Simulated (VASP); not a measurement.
# ErB4O (F222) in VASP: single point with PBE

Aim: the single point of ErB4O with PBE.

Everything below comes from runs of VASP 6.6.1. Logs are shortened: lines on timing, memory, paths and dates and some standing lists are left out, and cuts for length are marked.

## Step 1: The cell of the first run

The structure is orthorhombic, space group F222 (No. 22). Conventional cell: a = 5.452 Å, b = 6.141 Å, c = 9.549 Å, α = 90.00°, β = 90.00°, γ = 90.00°. Er (site symmetry 222) has 8 B at 2.55 to 2.84 Å and 4 O at 3.15 Å within 3.4 Å. Within 1.8 Å of B (site symmetry 2) lie 1 O at 1.36 Å and 2 B at 1.63 Å. B (site symmetry 2) has 3 B at 1.63 to 1.76 Å within 2.2 Å. Within 1.8 Å of O (site symmetry 222) lie 2 B at 1.36 Å.

The cell was generated, and may not be a known phase.

## Step 2: Single point, PBE

Input file INCAR:

```
SYSTEM = ErB4O
  ALGO = Normal
  EDIFF = 1E-6
  ENCUT = 600
  GGA = PE
  GGA_COMPAT = .FALSE.
  ISIF = 2
  ISMEAR = 0
  LASPH = .TRUE.
  LCHARG = .TRUE.
  LELF = .TRUE.
  LMAXMIX = 6
  LREAL = .FALSE.
  LVHAR = .TRUE.
  LWAVE = .FALSE.
  NBANDS = 29
  NELM = 200
  PREC = Accurate
  SIGMA = 0.1
```

Input file KPOINTS:

```
k-points
0
G
  4 4 4
  0 0 0
```

Input file POSCAR:

```
ErB4O
1.0
    0.0000000000      3.0707488860      4.7744199376
    2.7259372960      0.0000000000      4.7744199376
    2.7259372960      3.0707488860      0.0000000000
Er B O
1 4 1
Direct
    0.7500000000      0.7500000000      0.7500000000
    0.2507307995      0.7492692005      0.7492692005
    0.7492692005      0.2507307995      0.2507307995
    0.9079476520      0.9079476520      0.0920523480
    0.0920523480      0.0920523480      0.9079476520
    0.5000000000      0.5000000000      0.5000000000
```

Potentials or basis: VASP PAW PBE potentials, release 64 (Er, B, O).

Launch:

```sh
$ cat potpaw_PBE.64/Er/POTCAR potpaw_PBE.64/B/POTCAR potpaw_PBE.64/O/POTCAR > POTCAR
$ mpirun -np 1 vasp_std > vasp.out
```

OUTCAR:

```text
SYSTEM = ErB4O
   EDIFF = 1E-6
   ENCUT = 600
   GGA = PE
   ISIF = 2
   ISMEAR = 0
   LASPH = .TRUE.
   LREAL = .FALSE.
   NELM = 200
   PREC = Accurate

 ion  position               nearest neighbor table
   1  0.750  0.750  0.750-   4 2.55   4 2.55   5 2.55   5 2.55   2 2.84   3 2.84   3 2.84   2 2.84

   2  0.251  0.749  0.749-   6 1.36   5 1.63   4 1.63   1 2.84   1 2.84
   3  0.749  0.251  0.251-   6 1.36   5 1.63   4 1.63   1 2.84   1 2.84
   4  0.908  0.908  0.092-   2 1.63   3 1.63   5 1.76   1 2.55   1 2.55
   5  0.092  0.092  0.908-   2 1.63   3 1.63   4 1.76   1 2.55   1 2.55
   6  0.500  0.500  0.500-   2 1.36   3 1.36

  LATTYP: Found a face centered orthorhombic cell.
 ALAT       =     5.4518745920
 B/A-ratio  =     1.1264928546
 C/A-ratio  =     1.7514782694

  Lattice vectors:

 A1 = (   0.0000000000,   3.0707488860,   4.7744199376)
 A2 = (   2.7259372960,   0.0000000000,   4.7744199376)
 A3 = (   2.7259372960,   3.0707488860,   0.0000000000)

Analysis of symmetry for initial positions (statically):
=====================================================================
 Subroutine PRICEL returns:
 Original cell was already a primitive cell.

 Routine SETGRP: Setting up the symmetry group for a
 face centered orthorhombic supercell.

 Subroutine GETGRP returns: Found  4 space group operations
 (whereof  4 operations were pure point group operations)
 out of a pool of  8 trial point group operations.

The static configuration has the point symmetry D_2 .

Analysis of symmetry for dynamics (positions and initial velocities):
=====================================================================
 Subroutine PRICEL returns:
 Original cell was already a primitive cell.

 Routine SETGRP: Setting up the symmetry group for a
 face centered orthorhombic supercell.

 Subroutine GETGRP returns: Found  4 space group operations
 (whereof  4 operations were pure point group operations)
 out of a pool of  8 trial point group operations.

The dynamic configuration has the point symmetry D_2 .

 Subroutine INISYM returns: Found  4 space group operations
 (whereof  4 operations are pure point group operations),
 and found     1 'primitive' translations

----------------------------------------------------------------------------------------

                                     Primitive cell

  volume of cell :      79.9302

  direct lattice vectors                    reciprocal lattice vectors
     0.000000000  3.070748886  4.774419938    -0.183423148  0.162826730  0.104724764
     2.725937296  0.000000000  4.774419938     0.183423148 -0.162826730  0.104724764
     2.725937296  3.070748886  0.000000000     0.183423148  0.162826730 -0.104724764

  length of vectors
     5.676670191  5.497801368  4.106121389     0.266690591  0.266690591  0.266690591

  position of ions in fractional coordinates (direct lattice)
     0.750000000  0.750000000  0.750000000
     0.250730799  0.749269201  0.749269201
     0.749269201  0.250730799  0.250730799
     0.907947652  0.907947652  0.092052348
     0.092052348  0.092052348  0.907947652
     0.500000000  0.500000000  0.500000000

  ion indices of the primitive-cell ions
   primitive index   ion index
                 1           1
                 2           2
                 3           3
                 4           4
                 5           5
                 6           6

----------------------------------------------------------------------------------------

 KPOINTS: k-points

Automatic generation of k-mesh.
 Grid dimensions read from file:
 generate k-points for:    4    4    4

 Generating k-lattice:

  Cartesian coordinates                     Fractional coordinates (reciprocal lattice)
    -0.045855787  0.040706683  0.026181191     0.250000000 -0.000000000 -0.000000000
     0.045855787 -0.040706683  0.026181191     0.000000000  0.250000000  0.000000000
     0.045855787  0.040706683 -0.026181191     0.000000000  0.000000000  0.250000000

  Length of vectors
     0.066672648  0.066672648  0.066672648

  Shift w.r.t. Gamma in fractional coordinates (k-lattice)
     0.000000000  0.000000000  0.000000000

 Subroutine IBZKPT returns following result:
 ===========================================

 Found     18 irreducible k-points:

 Following reciprocal coordinates:
            Coordinates               Weight
  0.000000  0.000000  0.000000      1.000000
  0.250000  0.000000  0.000000      8.000000
  0.500000  0.000000  0.000000      4.000000
  0.250000  0.250000  0.000000      2.000000
  0.500000  0.250000  0.000000      8.000000
 -0.250000  0.250000  0.000000      4.000000
[... 10 lines left out ...]
 -0.250000  0.250000  0.500000      2.000000
  0.000000  0.500000  0.500000      1.000000
   k-points           NKPTS =     18   k-points in BZ     NKDIM =     18   number of bands    NBANDS=     29
   number of dos      NEDOS =    301   number of ions     NIONS =      6
   total plane-waves  NPLWV =  82944
   dimension x,y,z NGX =    48 NGY =   48 NGZ =   36
   dimension x,y,z NGXF=    96 NGYF=   96 NGZF=   72
   ions per type =               1   4   1
   NGX,Y,Z   is equivalent  to a cutoff of  14.06, 14.51, 14.58 a.u.
   NGXF,Y,Z  is equivalent  to a cutoff of  28.11, 29.03, 29.15 a.u.
 SYSTEM =  ErB4O
   PREC   = accura    normal or accurate (medium, high low for compatibility)
   ISTART =      0    job   : 0-new  1-cont  2-samecut
   ICHARG =      2    charge: 1-file 2-atom 10-const
   ISPIN  =      1    spin polarized calculation?
   LNONCOLLINEAR =      F non collinear calculations
   LSORBIT =      F    spin-orbit coupling
   LASPH  =      T    aspherical Exc in radial PAW
   ENCUT  =  600.0 eV  44.10 Ry    6.64 a.u.  11.34 10.98  8.20*2*pi/ulx,y,z
   NELM   =    200;   NELMIN=  2; NELMDL= -5     # of ELM steps
   EDIFF  = 0.1E-05   stopping-criterion for ELM
   LREAL  =      F    real-space projection
   EDIFFG = 0.1E-04   stopping-criterion for IOM
   NSW    =      0    number of steps for IOM
   IBRION =     -1    ionic relax: 0-MD 1-quasi-New 2-CG
   NFREE  =      0    steps in history (QN), initial steepest desc. (CG)
   ISIF   =      2    stress and relaxation
   ISYM   =      2    0-nonsym 1-usesym 2-fastsym
   POTIM  = 0.5000    time-step for ionic-motion
   TEBEG  =    0.0;   TEEND  =   0.0 temperature during run
   PSTRESS=    0.0 pullay stress
   NELECT =      40.0000    total number of electrons
   NUPDOWN=      -1.0000    fix difference up-down
   EMIN   =  10.00;   EMAX   =-10.00  energy-range for DOS
   EFERMI =   0.00;   METHOD = LEGACY
   ISMEAR =     0;   SIGMA  =   0.10  broadening in eV -4-tet -1-fermi 0-gaus
   EFERMI_NEDOS =   21; number of points for ismear=-14 and -15
   IALGO  =     38    algorithm
   IMIX   =      4    mixing-type and parameters
     AMIX     =   0.40;   BMIX     =  1.00
     AMIX_MAG =   1.60;   BMIX_MAG =  1.00
  volume/ion in A,a.u.               =      13.32        89.90
  Fermi-wavevector in a.u.,A,eV,Ry     =   1.299744  2.456160 22.984799  1.689335
  Thomas-Fermi vector in A             =   2.430988
   LORBIT       =      0    0 simple, 1 ext, 2 COOP (PROOUT), +10 PAW based schemes
   GGA     = PE    functional components
   LHFCALC =     F    Hartree Fock is set to
   AEXX    =    0.0000 exact exchange contribution
   IVDW    =     0    specifies the selected vdW correction
   LEPSILON=     F    determine dielectric tensor
   LRPA    =     F    only Hartree local field effects (RPA)
 non-spin polarized calculation
 Gauss-broadening in eV      SIGMA  =   0.10
  energy-cutoff  :      600.00
  volume of cell :       79.93
 maximum number of plane-waves:      2682
 NGX is ok and might be reduce to    48

 number of electron      40.0000001 magnetization

 Free energy of the ion-electron system (eV)
  ---------------------------------------------------
  ext. energy  EPLUGINS =         0.00000000
  ---------------------------------------------------
  free energy    TOTEN  =       -37.56589253 eV

  energy without entropy =      -37.38600930  energy(sigma->0) =      -37.47595091

 E-fermi :   2.9724     XC(G=0):  -9.8917

 val. band max:        2.9578434850   @ k =  -0.2500   0.2500   0.5000
 cond. band min:       2.9776127954   @ k =  -0.2500   0.2500   0.0000
 fundamental gap:      0.0197693103
 Fermi energy:         2.9723619834

 k-point     1 :       0.0000    0.0000    0.0000
  band No.  band energies     occupation
      1     -45.0098      2.00000
      2     -19.6456      2.00000
      3     -19.4949      2.00000
      4     -19.3690      2.00000
      5     -19.2831      2.00000
      6      -9.0514      2.00000
[... 21 lines left out ...]
     28       8.8239      0.00000
     29       8.8979      0.00000

 k-point     2 :       0.2500    0.0000    0.0000
  band No.  band energies     occupation
      1     -45.0088      2.00000
      2     -19.7238      2.00000
      3     -19.4445      2.00000
      4     -19.3641      2.00000
      5     -19.2840      2.00000
      6      -9.4438      2.00000
[... 21 lines left out ...]
     28       8.3898      0.00000
     29      10.2581      0.00000

 k-point     3 :       0.5000    0.0000    0.0000
  band No.  band energies     occupation
      1     -45.0078      2.00000
      2     -19.7707      2.00000
      3     -19.4537      2.00000
      4     -19.3437      2.00000
      5     -19.2721      2.00000
      6      -9.5954      2.00000
[... 21 lines left out ...]
     28       8.7371      0.00000
     29       9.9804      0.00000

 k-point     4 :       0.2500    0.2500    0.0000
  band No.  band energies     occupation
      1     -45.0098      2.00000
      2     -19.8300      2.00000
      3     -19.3698      2.00000
      4     -19.3014      2.00000
      5     -19.2842      2.00000
      6      -8.9442      2.00000
[... 405 lines left out ...]
     28       8.9035      0.00000
     29      10.0966      0.00000

 k-point    17 :      -0.2500    0.2500    0.5000
  band No.  band energies     occupation
      1     -45.0058      2.00000
      2     -19.7062      2.00000
      3     -19.4777      2.00000
      4     -19.4303      2.00000
      5     -19.2772      2.00000
      6      -9.1220      2.00000
[... 21 lines left out ...]
     28       8.6403      0.00000
     29       8.6519      0.00000

 k-point    18 :       0.0000    0.5000    0.5000
  band No.  band energies     occupation
      1     -45.0057      2.00000
      2     -19.6854      2.00000
      3     -19.4783      2.00000
      4     -19.3855      2.00000
      5     -19.3462      2.00000
      6      -9.1716      2.00000
[... 21 lines left out ...]
     28       8.1406      0.00000
     29       8.1736      0.00000

------------------------ aborting loop because EDIFF is reached ----------------------------------------

  FORCE on cell =-STRESS in cart. coord.  units (eV):
  Direction    XX          YY          ZZ          XY          YZ          ZX
  --------------------------------------------------------------------------------------
  -------------------------------------------------------------------------------------
  Total       -0.2984530      2.5339661      1.9429435      0.0000000      0.0000000      0.0000000
  in kB       -5.9824036     50.7926185     38.9457413      0.0000000      0.0000000      0.0000000
  external PRESSURE =      27.9186521 kB  Pullay stress =       0.0000000 kB

 VOLUME and BASIS-vectors are now :
 -----------------------------------------------------------------------------
  energy-cutoff  :      600.00
  volume of cell :       79.93
      direct lattice vectors                 reciprocal lattice vectors
     0.000000000  3.070748886  4.774419938    -0.183423148  0.162826730  0.104724764
     2.725937296  0.000000000  4.774419938     0.183423148 -0.162826730  0.104724764
     2.725937296  3.070748886  0.000000000     0.183423148  0.162826730 -0.104724764

 POSITION                                       TOTAL-FORCE (eV/Angst)
 -----------------------------------------------------------------------------------
      4.08891      4.60612      7.16163         0.000000     -0.000000      0.000000
      4.08492      3.07075      4.77442         0.234697      0.000000      0.000000
      1.36695      3.07075      4.77442        -0.234697      0.000000      0.000000
      2.72594      3.07075      8.66985         0.000000     -0.000000      0.509146
      2.72594      3.07075      0.87899         0.000000     -0.000000     -0.509146
      2.72594      3.07075      4.77442         0.000000     -0.000000      0.000000
 -----------------------------------------------------------------------------------
    total drift:                               -0.000001     -0.000001      0.000000

  FREE ENERGIE OF THE ION-ELECTRON SYSTEM (eV)
  ---------------------------------------------------
  free  energy   TOTEN  =       -37.5658925305 eV

  energy  without entropy=      -37.3860092973  energy(sigma->0) =      -37.47595091
```

Wall time 9.5 min (1 thread of Intel Xeon (Emerald Rapids), shared host); peak memory 0.32 GiB.

Results:

- Free energy: -37.5659 eV
- Pressure: 2.8 GPa
- Largest force: 0.509 eV/Å
- Band gap on the k mesh: zero (bands 20 and 21 overlap by 0.06 eV)

Forces on the atoms (eV/Å):
```
Er   0.000  0.000  0.000
B    0.235  0.000  0.000
B   -0.235  0.000  0.000
B    0.000  0.000  0.509
B    0.000  0.000 -0.509
O    0.000  0.000  0.000
```

Stress tensor (GPa, compression positive):
```
-0.60  0.00  0.00
 0.00  5.08  0.00
 0.00  0.00  3.89
```

Caveat: the k points lie up to 0.42 Å⁻¹ apart; spin-orbit coupling is left out, which moves the levels of the heavy elements; the run has no spin polarisation; semilocal functionals describe open f shells poorly, which spoils levels, moments and volumes.
